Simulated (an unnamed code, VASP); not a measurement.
**Lu: VASP beside the unnamed code**

INCAR

```
SYSTEM = Lu
PREC = Accurate
ENCUT = 600
EDIFF = 1E-7
ISMEAR = -1
SIGMA = 0.03
LREAL = .FALSE.
LASPH = .TRUE.
NELM = 60
ALGO = Normal
ISIF = 3
LWAVE = .FALSE.
LCHARG = .FALSE.
GGA = PE
IBRION = 2
NSW = 100
EDIFFG = -0.005
```

Contents of KPOINTS:

```
regular mesh
0
G
  13 13 13
  0 0 0
```

Contents of POSCAR:

```
Lu
1.0
    3.2195088072      0.0000000000      0.0000000000
    0.0000000000      3.2195088072      0.0000000000
    0.0000000000      0.0000000000      3.2195088072
Lu
1
Direct
    0.0000000000      0.0000000000      0.0000000000
```

Input for the unnamed code:

```yaml
crystal:
  lattice:
    - [3.2195088072, 0.0, 0.0]
    - [0.0, 3.2195088072, 0.0]
    - [0.0, 0.0, 3.2195088072]
  atoms:
    - { symbol: Lu, position: [0.0, 0.0, 0.0] }
kpoints:
  mp_grid: { grid: [13, 13, 13] }
scf:
  occupations: { method: fermi_dirac, width: 0.03 }
hamiltonian:
  xc: pbe
  pseudopotentials: { kind: paw }
output:
  forces: true
  stress: true
relax:
  f_tol: 0.005
  max_steps: 80
  cell: {}
```

Alike in both runs: task relaxation of cell and atoms; functional PBE; k mesh 13 × 13 × 13; occupations fermi-dirac, width 0.03 eV; no spin polarisation.

|  | VASP | unnamed code |
| --- | --- | --- |
| version | VASP 6.6.1 | unnamed code |
| potentials or method | VASP PAW PBE potentials, release 64 (Lu) | PAW with the unnamed code's default frozen-core files, scalar-relativistic |
| plane-wave cutoff (eV) | 600 | 420 |
| valence electrons in the cell | 25 | 25 |

|  | VASP | unnamed code | unnamed code less VASP |
| --- | --- | --- | --- |
| relaxed volume (Å³/atom) | 33.08 | 32.86 | -0.220 |
| relaxed length of the cell vector where the two differ most in proportion (Å) | 3.210 | 3.203 | -0.0071 |

Neither program's run includes spin-orbit coupling.
